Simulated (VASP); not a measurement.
Runs of VASP 6.6.1 on BiS. The structure is trigonal, space group R-3m (No. 166). The conventional cell has a = 4.219 Å, b = 4.219 Å, c = 10.501 Å, α = 90.00°, β = 90.00°, γ = 120.00°. Within 3.9 Å of Bi (site symmetry -3m) lie 6 S at 3.00 Å. S (site symmetry -3m) has 6 Bi at 3.00 Å within 3.9 Å. 

```csv
task,level,spin,cell,cutoff (eV),share of exact exchange,screening parameter,gap on the mesh (eV),pressure (GPa)
single point,PBE-based screened hybrid with 25 % exact exchange,off,as given,520,0.25,0.3 1/Å,none,-3.3
relaxation of cell and atoms,HSE06,off,relaxed,600,0.25,0.2079 1/Å,none,0.0
single point,HSE06,"non-collinear, zero start, SOC",as given,520,0.25,0.2079 1/Å,-,-1.9
single point,PBE0,off,as given,520,0.25,-,none,-3.8
single point,B3LYP,off,as given,520,0.2,-,none,(a)
```

Alike in all rows: potentials or basis VASP PAW PBE potentials, release 64 (Bi_d, S); k mesh 4 × 4 × 4; smearing fermi-dirac 0.05 eV.

Estimate the missing entries.

(a) 0.4.

Caveats: all runs use coarse meshes; the PAW data sets were made with another functional, which shifts forces and pressure a little; spin-orbit coupling is left out, which moves the levels of the heavy elements (at least some runs); an odd number of electrons without spin polarisation forces a metal (at least some runs); a magnetic or distorted state may lie lower (at least some runs).

A k mesh can miss the band edges, and rows without SOC leave out spin-orbit coupling on Bi.

A gap of «none» marks levels without a gap at the run's occupations.

Time and hardware: 5 timed runs behind this (inputs of 2 atoms) took 8 to 95 min of wall time each (median 14 min), on 1 to 2 MPI ranks of various AMD EPYC and Intel Xeon processors. Of these: PBE0 single point, 8 min on one MPI rank; B3LYP single point, 14 min on one MPI rank; HSE06 single point with spin-orbit coupling, 67 min on 2 MPI ranks; HSE06 cell relaxation, 95 min on one MPI rank. Each time covers all that its run computed. The hosts were shared, so the times are rough.
